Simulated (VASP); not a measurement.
Set up this calculation in VASP 6.6.1, as the native input.

```
Task                   : electric field gradients
Functional             : LDA
Potentials or basis    : VASP PAW LDA potentials, release 64 (Fe)
Cutoff                 : 520 eV
k mesh                 : 16 × 16 × 16
Occupations            : fermi-dirac, width 0.05 eV
Spin                   : collinear spin, ferromagnetic start
Starting moments       : [3.0] μB
Dipole correction      : no
Further INCAR settings : ALGO = Normal; EDIFF = 1e-08; NBANDS = 14
```

The structure of Fe lies in POSCAR:

```
Fe
1.0
   -0.0586026728      1.9122631132      1.9359790669
    1.4689631325     -0.0519531731      1.9426285666
    1.4693136145      1.9192630950     -0.0516026910
Fe
1
Direct
    0.0000000000      0.0000000000      0.0000000000
```

This cell differs from its parent crystal: equal xy, yz and zx shear strains of -3 %.

One way to write it, as run:

INCAR

```
SYSTEM = Fe
  PREC = Accurate
  ENCUT = 520
  EDIFF = 1E-8
  ISMEAR = -1
  SIGMA = 0.05
  LREAL = .False.
  LASPH = .True.
  NELM = 200
  ALGO = Normal
  ISIF = 2
  LWAVE = .False.
  LCHARG = .False.
  ISPIN = 2
  MAGMOM = 3
  LORBIT = 11
  LMAXMIX = 4
  LEFG = .True.
  NBANDS = 14
  GGA_COMPAT = .False.
```

KPOINTS

```
regular mesh
0
Gamma
  16 16 16
  0 0 0
```

Potentials or basis: VASP PAW LDA potentials, release 64 (Fe).

Run with:

```sh
$ cat potpaw_LDA.64/Fe/POTCAR > POTCAR
$ mpirun -np 1 vasp_std > vasp.out
```

Results of the run:

```yaml
Pressure: -18.4 GPa
Net_moment: 2.14 μB per cell
Site_moments: Fe +2.11 μB
Largest_electric_field_gradient_by_atom: Fe +8.8 V/Å²
Valence_electrons_inside_the_program's_atomic_spheres: Fe 7.27
```

Caveat: the cell differs from its parent crystal (equal xy, yz and zx shear strains of -3 %); the stress differs along the axes, from -24 to -15 GPa; without QUAD_EFG the Cq values of the log hold for a quadrupole moment of 1 mb, not for the nuclei.

It took 11 min on 1 thread of Oxide Virtual Turin-like Processor, on a shared host, peak memory 0.52 GiB.
